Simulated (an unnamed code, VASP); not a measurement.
**ZrS: VASP beside the unnamed code**

The input INCAR:

```
PREC = Accurate
ENCUT = 520
EDIFF = 1E-6
ISMEAR = 0
SIGMA = 0.1
LREAL = False
LASPH = True
NELM = 100
ALGO = Normal
ISIF = 2
LWAVE = False
LCHARG = False
GGA = PS
NBANDS = 26
```

File KPOINTS:

```
regular mesh
0
Gamma
  14 14 10
```

The input POSCAR:

```
ZrS
1.0
    2.5830753502      2.5830753502      0.0000000000
   -2.5830753502      2.5830753502      0.0000000000
    0.0000000000      0.0000000000      5.0628276865
Zr S
2 2
Direct
    0.0000000000      0.0000000000      0.0000000000
    0.5000000000      0.5000000000      0.5000000000
    0.5000000000      0.5000000000      0.0000000000
    0.0000000000      0.0000000000      0.5000000000
```

Input for the unnamed code:

```yaml
crystal:
  lattice:
    - [2.5830753502, 2.5830753502, 0.0]
    - [-2.5830753502, 2.5830753502, 0.0]
    - [0.0, 0.0, 5.0628276865]
  atoms:
    - { symbol: Zr, position: [0.0, 0.0, 0.0] }
    - { symbol: Zr, position: [0.5, 0.5, 0.5] }
    - { symbol: S, position: [0.5, 0.5, 0.0] }
    - { symbol: S, position: [0.0, 0.0, 0.5] }
basis:
  ecutwfc: 420
kpoints:
  mp_grid: { grid: [14, 14, 10] }
hamiltonian:
  xc: pbesol
scf:
  occupations: { method: gaussian, width: 0.1 }
output:
  forces: true
  stress: true
  eigenvalues: true
  write_density: true
  write_potential: true
  elf: true
  volumetric_format: npy
```

Change from the starting cell: strain along c alone, the other axes held, atoms relaxed: -2.0 %.

Alike in both runs: task single point; functional PBEsol; k mesh 14 × 14 × 10; occupations gaussian, width 0.1 eV; no spin polarisation.

|  | VASP | unnamed code |
| --- | --- | --- |
| version | VASP 6.6.1 | unnamed code |
| potentials or method | VASP PAW PBE potentials, release 64 (Zr_sv, S), cutoff 520 eV | scalar-relativistic, plane waves, PAW |
| valence electrons in the cell | 36 | 36 |

```tsv
	VASP	unnamed code	unnamed code less VASP
gap on the k mesh at the Fermi level (eV)	none	none	-
pressure (GPa)	3.5	3.3	-0.23
traceless stress, the component that is largest in VASP (GPa)	4.57	4.56	-0.017
```

VASP's potentials were made for PBE, not for PBEsol. A gap of «none» marks a metal or a gap that the smearing closes.

Run times:

- unnamed code: 24 s of wall time on 1 thread of an Arm Neoverse V2, started by `dft run input.yaml --threads 1 --pin off --max-ram 2560MiB --backend cpu --events-out ev --progress --plain --runs-dir out`.

Each run was timed once on a shared host, so it is rough. A run may also have computed things that aren't shown. The unnamed code was a development build. These times show the scale of the cost.
